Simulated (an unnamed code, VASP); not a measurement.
# One calculation of TiAl, two programs

```
CELL_PARAMETERS angstrom
2.79513 0.00000 0.00000
0.00000 2.79513 0.00000
0.00000 0.00000 4.03837
ATOMIC_POSITIONS crystal
Ti 0.00000 0.00000 0.00000
Al 0.50000 0.50000 0.50000
```

Alike in both runs: functional PBEsol; k mesh 20 × 20 × 14; occupations gaussian, width 0.1 eV; no spin polarisation.

The unnamed code relaxed the structure, and its values are those at the end. VASP's run is a single point on that final structure, the one shown.

```csv
,VASP,unnamed code
version,VASP 6.6.1,unnamed code
potentials or method,"VASP PAW PBE potentials, release 64 (Ti_sv, Al)","scalar-relativistic, plane waves, PAW"
plane-wave cutoff (eV),520,420
valence electrons in the cell,15,15
```

```csv
,VASP,unnamed code,unnamed code less VASP
gap on the k mesh at the Fermi level (eV),none,none,-
pressure (GPa),0.0,0.0,-0.06
```

VASP's potentials were made for PBE, not for PBEsol. A gap of «none» marks a metal or a gap that the smearing closes. With one functional, cell and mesh, what is left measures potentials, basis and numerics.

Cost of the runs:

- unnamed code: 30 s of wall time on 4 threads of an Arm Neoverse N1, started by `dft run input.yaml --threads 4 --pin off --max-ram 8192MiB --backend cpu --events-out ev --progress --plain --runs-dir out`.

Each run was timed once on a shared host, so it is rough. The unnamed code's time covers its whole relaxation, of 6 steps. The unnamed code was a development build. These times show the scale of the cost.
